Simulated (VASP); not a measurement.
# Li2RhN2 in VASP: a series of runs, part 2 of 2

VASP 6.6.1. The steps go on from the part before.

## (5) Single point, PBE

This run uses another cell than the first one, of 10.68 Å³/atom.

INCAR reads:

```
PREC = Accurate ; ENCUT = 750
EDIFF = 1E-6 ; ISMEAR = 0
SIGMA = 0.1 ; LREAL = False
LASPH = True ; NELM = 120
ALGO = Normal ; ISIF = 2
LWAVE = False ; LCHARG = False
GGA = PE ; NBANDS = 24
ISYM = 0 ; GGA_COMPAT = False
```

KPOINTS reads:

```
Automatic mesh
0
Gamma
  2 5 1
```

POSCAR reads:

```
Li2RhN2
1.0
    3.3945461693      0.0000000000      0.0000000000
   -1.6972730847      2.9397632170      0.0000000000
    0.0000000000      0.0000000000      5.3486887831
Li Rh N
2 1 2
Direct
    0.6666666667      0.3333333333      0.3544900000
    0.3333333333      0.6666666667      0.6455100000
    0.0000000000      0.0000000000      0.0000000000
    0.6666666667      0.3333333333      0.7906920000
    0.3333333333      0.6666666667      0.2093080000
```

Potentials or basis: VASP PAW PBE potentials, release 64 (Li_sv, Rh_pv, N).

The run is started by

```sh
> cat potpaw_PBE.64/Li_sv/POTCAR potpaw_PBE.64/Rh_pv/POTCAR potpaw_PBE.64/N/POTCAR > POTCAR
> mpirun -np 1 vasp_std > vasp.out
```

OUTCAR:

```text
PREC = Accurate
   ENCUT = 750
   EDIFF = 1E-6
   ISMEAR = 0
   LREAL = False
   LASPH = True
   NELM = 120
   ISIF = 2
   GGA = PE
   ISYM = 0

 ion  position               nearest neighbor table
   1  0.667  0.333  0.354-   5 2.11   5 2.11   5 2.11   2 2.50   2 2.50   2 2.50   3 2.73   3 2.73
                             3 2.73
   2  0.333  0.667  0.646-   4 2.11   4 2.11   4 2.11   1 2.50   1 2.50   1 2.50   3 2.73   3 2.73
                             3 2.73
   3  0.000  0.000  0.000-   4 2.26   5 2.26   4 2.26   5 2.26   4 2.26   5 2.26   1 2.73   2 2.73
                             2 2.73   1 2.73   1 2.73   2 2.73
   4  0.667  0.333  0.791-   2 2.11   2 2.11   2 2.11   3 2.26   3 2.26   3 2.26
   5  0.333  0.667  0.209-   1 2.11   1 2.11   1 2.11   3 2.26   3 2.26   3 2.26

IMPORTANT INFORMATION: All symmetrisations will be switched off!
NOSYMM: (Re-)initialisation of all symmetry stuff for point group C_1.

----------------------------------------------------------------------------------------

                                     Primitive cell

  volume of cell :      53.3754

  direct lattice vectors                    reciprocal lattice vectors
     3.394546169  0.000000000  0.000000000     0.294590190  0.170081725  0.000000000
    -1.697273085  2.939763217  0.000000000     0.000000000  0.340163451  0.000000000
     0.000000000  0.000000000  5.348688783     0.000000000  0.000000000  0.186961710

  length of vectors
     3.394546169  3.394546169  5.348688783     0.340163451  0.340163451  0.186961710

  position of ions in fractional coordinates (direct lattice)
     0.666666667  0.333333333  0.354490000
     0.333333333  0.666666667  0.645510000
     0.000000000  0.000000000  0.000000000
     0.666666667  0.333333333  0.790692000
     0.333333333  0.666666667  0.209308000

  ion indices of the primitive-cell ions
   primitive index   ion index
                 1           1
                 2           2
                 3           3
                 4           4
                 5           5

[... 94 lines left out ...]
     AMIX_MAG =   1.60;   BMIX_MAG =  1.00
  volume/ion in A,a.u.               =      10.68        72.04
  Fermi-wavevector in a.u.,A,eV,Ry     =   1.365887  2.581153 25.383691  1.865649
  Thomas-Fermi vector in A             =   2.492076
   LORBIT       =      0    0 simple, 1 ext, 2 COOP (PROOUT), +10 PAW based schemes
   GGA     = PE    functional components
   LHFCALC =     F    Hartree Fock is set to
   AEXX    =    0.0000 exact exchange contribution
   IVDW    =     0    specifies the selected vdW correction
   LEPSILON=     F    determine dielectric tensor
   LRPA    =     F    only Hartree local field effects (RPA)
 non-spin polarized calculation
 Gauss-broadening in eV      SIGMA  =   0.10
  energy-cutoff  :      750.00
  volume of cell :       53.38
 maximum number of plane-waves:      2490
   NGX = 15   NGY = 15   NGZ = 23

 number of electron      31.0000000 magnetization

 Free energy of the ion-electron system (eV)
  ---------------------------------------------------
  ext. energy  EPLUGINS =         0.00000000
  ---------------------------------------------------
  free energy    TOTEN  =       -27.71677277 eV

  energy without entropy =      -27.69594341  energy(sigma->0) =      -27.70635809

 E-fermi :   4.4595     XC(G=0): -10.7287

 val. band max:        4.4110474295   @ k =   0.0000   0.2000   0.0000
 cond. band min:       4.6409623214   @ k =   0.0000   0.2000   0.0000
 fundamental gap:      0.2299148920
 Fermi energy:         4.4594776498

 k-point     1 :       0.0000    0.0000    0.0000
  band No.  band energies     occupation
      1     -41.9238      2.00000
      2     -41.8084      2.00000
      3     -41.6810      2.00000
      4     -40.2104      2.00000
      5     -40.1314      2.00000
      6      -9.3745      2.00000
[... 151 lines left out ...]
     23      14.7055      0.00000
     24      15.8841      0.00000

------------------------ aborting loop because EDIFF is reached ----------------------------------------

  FORCE on cell =-STRESS in cart. coord.  units (eV):
  Direction    XX          YY          ZZ          XY          YZ          ZX
  --------------------------------------------------------------------------------------
  -------------------------------------------------------------------------------------
  Total       -5.7480135     -7.7800543     -7.3854165      0.0082829      0.7206194     -0.0569408
  in kB     -172.5388744   -233.5349102   -221.6890141      0.2486301     21.6309283     -1.7091989
  external PRESSURE =    -209.2542662 kB  Pullay stress =       0.0000000 kB

 VOLUME and BASIS-vectors are now :
 -----------------------------------------------------------------------------
  energy-cutoff  :      750.00
  volume of cell :       53.38
      direct lattice vectors                 reciprocal lattice vectors
     3.394546169  0.000000000  0.000000000     0.294590190  0.170081725  0.000000000
    -1.697273085  2.939763217  0.000000000     0.000000000  0.340163451  0.000000000
     0.000000000  0.000000000  5.348688783     0.000000000  0.000000000  0.186961710

 POSITION                                       TOTAL-FORCE (eV/Angst)
 -----------------------------------------------------------------------------------
      1.69727      0.97992      1.89606         0.004467     -0.013466     -0.391510
     -0.00000      1.95984      3.45263        -0.004459      0.013435      0.391238
      0.00000      0.00000      0.00000        -0.000026     -0.000033     -0.000269
      1.69727      0.97992      4.22917         0.034423     -0.427786      0.895579
     -0.00000      1.95984      1.11952        -0.034405      0.427850     -0.895038
 -----------------------------------------------------------------------------------
    total drift:                               -0.000000      0.000192     -0.000535

  FREE ENERGIE OF THE ION-ELECTRON SYSTEM (eV)
  ---------------------------------------------------
  free  energy   TOTEN  =       -27.7167727716 eV

  energy  without entropy=      -27.6959434088  energy(sigma->0) =      -27.70635809
```

It used 24 s of CPU time on 1 thread of Intel Xeon 8481C, on a shared host.

Results:

- Free energy: -27.7168 eV
- Pressure: -20.9 GPa
- Largest force: 0.993 eV/Å
- Band gap on the k mesh: zero (an odd number of electrons rules out a gap without spin polarisation)

Forces on the atoms (eV/Å):
```
Li   0.004 -0.013 -0.392
Li  -0.004  0.013  0.391
Rh   0.000  0.000  0.000
N    0.034 -0.428  0.896
N   -0.034  0.428 -0.895
```

Caveat: the k points lie up to 1.17 Å⁻¹ apart, too coarse for converged energies and pressures of a metal.

## (6) Single point, PBE

INCAR reads:

```
PREC     = Accurate       # precision mode
ENCUT    = 750            # plane-wave cutoff, eV
EDIFF    = 1E-6           # SCF threshold, eV
ISMEAR   = 0              # smearing method
SIGMA    = 0.1            # smearing width, eV
LREAL    = False          # projectors in reciprocal space
LASPH    = True           # aspherical terms in the spheres
NELM     = 120            # most SCF steps
ALGO     = Normal         # electronic algorithm
ISIF     = 2              # what is computed and relaxed
LWAVE    = False          # write WAVECAR
LCHARG   = False          # write CHGCAR
GGA      = PE             # functional
NBANDS   = 24             # bands
GGA_COMPAT= False
```

KPOINTS reads:

```
regular mesh
0
Gamma
  3 3 2
```

POSCAR reads:

```
Li2RhN2
1.0
    3.2214626416      0.0000000000      0.0000000000
   -1.6107313208      2.7898684850      0.0000000000
    0.0000000000      0.0000000000      5.0759660458
Li Rh N
2 1 2
Direct
    1.6446666667      0.5563333333      0.3574900000
    1.3113333333      0.8896666667      0.6485100000
    0.9780000000      0.2230000000      0.0030000000
    1.6446666667      0.5563333333      0.7936920000
    1.3113333333      0.8896666667      0.2123080000
```

Potentials or basis: VASP PAW PBE potentials, release 64 (Li_sv, Rh_pv, N).

The run is started by

```sh
> cat potpaw_PBE.64/Li_sv/POTCAR potpaw_PBE.64/Rh_pv/POTCAR potpaw_PBE.64/N/POTCAR > POTCAR
> mpirun -np 1 vasp_std > vasp.out
```

OUTCAR:

```text
PREC = Accurate
   ENCUT = 750
   EDIFF = 1E-6
   ISMEAR = 0
   LREAL = False
   LASPH = True
   NELM = 120
   ISIF = 2
   GGA = PE

 ion  position               nearest neighbor table
   1  0.645  0.556  0.357-   5 2.00   5 2.00   5 2.00   2 2.38   2 2.38   2 2.38   3 2.59   3 2.59
                             3 2.59
   2  0.311  0.890  0.649-   4 2.00   4 2.00   4 2.00   1 2.38   1 2.38   1 2.38   3 2.59   3 2.59
                             3 2.59
   3  0.978  0.223  0.003-   5 2.14   4 2.14   4 2.14   5 2.14   4 2.14   5 2.14   2 2.59   1 2.59
                             1 2.59   2 2.59   1 2.59   2 2.59
   4  0.645  0.556  0.794-   2 2.00   2 2.00   2 2.00   3 2.14   3 2.14   3 2.14
   5  0.311  0.890  0.212-   1 2.00   1 2.00   1 2.00   3 2.14   3 2.14   3 2.14

  LATTYP: Found a hexagonal cell.
 ALAT       =     3.2214626416
 C/A-ratio  =     1.5756712433

  Lattice vectors:

 A1 = (   3.2214626416,   0.0000000000,   0.0000000000)
 A2 = (  -1.6107313208,   2.7898684850,   0.0000000000)
 A3 = (   0.0000000000,   0.0000000000,   5.0759660458)

Analysis of symmetry for initial positions (statically):
=====================================================================
 Subroutine PRICEL returns:
 Original cell was already a primitive cell.

 Routine SETGRP: Setting up the symmetry group for a
 hexagonal supercell.

 Subroutine GETGRP returns: Found 12 space group operations
 (whereof  1 operations were pure point group operations)
 out of a pool of 24 trial point group operations.

The static configuration has the point symmetry C_1 .
 The point group associated with its full space group is D_3d.

Analysis of symmetry for dynamics (positions and initial velocities):
=====================================================================
 Subroutine PRICEL returns:
 Original cell was already a primitive cell.

 Routine SETGRP: Setting up the symmetry group for a
 hexagonal supercell.

 Subroutine GETGRP returns: Found 12 space group operations
 (whereof  1 operations were pure point group operations)
 out of a pool of 24 trial point group operations.

The dynamic configuration has the point symmetry C_1 .
[... 111 lines left out ...]
   LORBIT       =      0    0 simple, 1 ext, 2 COOP (PROOUT), +10 PAW based schemes
   GGA     = PE    functional components
   LHFCALC =     F    Hartree Fock is set to
   AEXX    =    0.0000 exact exchange contribution
   IVDW    =     0    specifies the selected vdW correction
   LEPSILON=     F    determine dielectric tensor
   LRPA    =     F    only Hartree local field effects (RPA)
 non-spin polarized calculation
 Gauss-broadening in eV      SIGMA  =   0.10
  energy-cutoff  :      750.00
  volume of cell :       45.62
 maximum number of plane-waves:      2136
 NGX is ok and might be reduce to    30

 number of electron      30.9999998 magnetization

 Free energy of the ion-electron system (eV)
  ---------------------------------------------------
  ext. energy  EPLUGINS =         0.00000000
  ---------------------------------------------------
  free energy    TOTEN  =       -27.98451226 eV

  energy without entropy =      -27.93658375  energy(sigma->0) =      -27.96054800

 E-fermi :   6.1223     XC(G=0): -11.5024

 val. band max:        6.0886844051   @ k =   0.3333   0.0000   0.0000
 cond. band min:       6.1370827422   @ k =   0.3333   0.0000   0.5000
 fundamental gap:      0.0483983371
 Fermi energy:         6.1222823686

 k-point     1 :       0.0000    0.0000    0.0000
  band No.  band energies     occupation
      1     -40.6541      2.00000
      2     -40.6408      2.00000
      3     -40.6408      2.00000
      4     -38.4497      2.00000
      5     -38.3162      2.00000
      6      -8.6750      2.00000
[... 151 lines left out ...]
     23      19.4976      0.00000
     24      19.4976      0.00000

------------------------ aborting loop because EDIFF is reached ----------------------------------------

  FORCE on cell =-STRESS in cart. coord.  units (eV):
  Direction    XX          YY          ZZ          XY          YZ          ZX
  --------------------------------------------------------------------------------------
  -------------------------------------------------------------------------------------
  Total       -1.2506120     -1.2506120      0.5047634      0.0000000      0.0000000     -0.0000000
  in kB      -43.9215466    -43.9215466     17.7273114      0.0000000      0.0000000     -0.0000000
  external PRESSURE =     -23.3719273 kB  Pullay stress =       0.0000000 kB

 VOLUME and BASIS-vectors are now :
 -----------------------------------------------------------------------------
  energy-cutoff  :      750.00
  volume of cell :       45.62
      direct lattice vectors                 reciprocal lattice vectors
     3.221462642  0.000000000  0.000000000     0.310418003  0.179219918  0.000000000
    -1.610731321  2.789868485  0.000000000     0.000000000  0.358439835  0.000000000
     0.000000000  0.000000000  5.075966046     0.000000000  0.000000000  0.197006834

 POSITION                                       TOTAL-FORCE (eV/Angst)
 -----------------------------------------------------------------------------------
      1.18067      1.55210      1.81461         0.000000     -0.000000     -0.029193
     -0.43007      2.48205      3.29181        -0.000000      0.000000      0.029193
      2.79140      0.62214      0.01523        -0.000000     -0.000000      0.000000
      1.18067      1.55210      4.02875        -0.000000     -0.000000     -0.372931
     -0.43007      2.48205      1.07767         0.000000      0.000000      0.372931
 -----------------------------------------------------------------------------------
    total drift:                                0.000000     -0.000000      0.000047

  FREE ENERGIE OF THE ION-ELECTRON SYSTEM (eV)
  ---------------------------------------------------
  free  energy   TOTEN  =       -27.9845122561 eV

  energy  without entropy=      -27.9365837481  energy(sigma->0) =      -27.96054800
```

OSZICAR:

```text
N       E                     dE             d eps       ncg     rms          rms(c)
DAV:   1     0.325313818997E+03    0.32531E+03   -0.20080E+04   288   0.182E+03
DAV:   2    -0.127196363779E+02   -0.33803E+03   -0.31959E+03   336   0.503E+02
DAV:   3    -0.337445537460E+02   -0.21025E+02   -0.20696E+02   472   0.116E+02
DAV:   4    -0.348382265607E+02   -0.10937E+01   -0.10877E+01   392   0.198E+01
DAV:   5    -0.348516856830E+02   -0.13459E-01   -0.13459E-01   400   0.222E+00    0.243E+01
DAV:   6    -0.325218310219E+02    0.23299E+01   -0.50022E+01   304   0.574E+01    0.232E+01
DAV:   7    -0.280138431044E+02    0.45080E+01   -0.16864E+01   288   0.384E+01    0.431E+00
DAV:   8    -0.279804383831E+02    0.33405E-01   -0.85249E-01   344   0.683E+00    0.182E+00
DAV:   9    -0.279827682306E+02   -0.23298E-02   -0.41260E-02   392   0.141E+00    0.661E-01
DAV:  10    -0.279841621355E+02   -0.13939E-02   -0.49636E-03   376   0.623E-01    0.133E-01
DAV:  11    -0.279844401176E+02   -0.27798E-03   -0.67390E-04   392   0.171E-01    0.576E-02
DAV:  12    -0.279845060114E+02   -0.65894E-04   -0.97130E-05   320   0.637E-02    0.128E-02
DAV:  13    -0.279845115629E+02   -0.55515E-05   -0.13528E-05   336   0.297E-02    0.742E-03
DAV:  14    -0.279845122561E+02   -0.69314E-06   -0.30705E-06   328   0.133E-02
   1 F= -.27984512E+02 E0= -.27960548E+02  d E =-.479285E-01
```

Run time: 18 s. Hardware: 1 thread of Intel Xeon 8481C, shared host; peak memory 0.2 GiB.

What came out:

- Free energy: -27.9845 eV
- Pressure: -2.3 GPa
- Largest force: 0.373 eV/Å
- Band gap on the k mesh: zero (an odd number of electrons rules out a gap without spin polarisation)

Forces in eV/Å, atoms in the order of the input:
```
Li   0.000  0.000 -0.029
Li   0.000  0.000  0.029
Rh   0.000  0.000  0.000
N    0.000  0.000 -0.373
N    0.000  0.000  0.373
```

Caveat: the k points lie up to 0.75 Å⁻¹ apart, too coarse for converged energies and pressures of a metal.

## (7) The runs side by side

```csv
level,potentials or basis,cell,k mesh,gap on the mesh (eV),pressure (GPa),largest force (eV/Å)
LDA,"VASP PAW LDA potentials, release 64 (Li_sv, Rh_pv, N)","a = 3.221, b = 3.221, c = 5.076 Å, angles 90.0, 90.0, 120.0°, 5 atoms, atomic positions A",1 × 1 × 2,none,-16.9,3.51
RPBE,"VASP PAW PBE potentials, release 64 (Li_sv, Rh_pv, N)","a = 3.221, b = 3.221, c = 5.076 Å, angles 90.0, 90.0, 120.0°, 5 atoms, atomic positions A",3 × 1 × 5,none,1.3,0.49
PBE,"VASP PAW PBE potentials, release 64 (Li_sv, Rh_pv, N)","a = 3.221, b = 3.221, c = 5.076 Å, angles 90.0, 90.0, 120.0°, 5 atoms, atomic positions B",3 × 4 × 1,none,-3.7,0.02
PBE,"VASP PAW PBE potentials, release 64 (Li_sv, Rh_pv, N)","a = 3.395, b = 3.395, c = 5.349 Å, angles 90.0, 90.0, 120.0°, 5 atoms, atomic positions A",2 × 5 × 1,none,-20.9,0.99
PBE,"VASP PAW PBE potentials, release 64 (Li_sv, Rh_pv, N)","a = 3.221, b = 3.221, c = 5.076 Å, angles 90.0, 90.0, 120.0°, 5 atoms, atomic positions A",3 × 3 × 2,none,-2.3,0.37
```

Alike in all rows: task single point; no spin polarisation; cutoff (eV) 750; smearing gaussian 0.1 eV.

Caveats: all runs use coarse meshes; forces of over 1 eV/Å act on the atoms, so gaps and moduli don't describe the material at rest (at least some runs); the PAW data sets were made with another functional, which shifts forces and pressure a little (at least some runs).

Total energies depend on the potentials used, so only differences within one code and one set of settings carry meaning.

The gap in the log of VASP goes by the Fermi energy; the results here count the filled bands.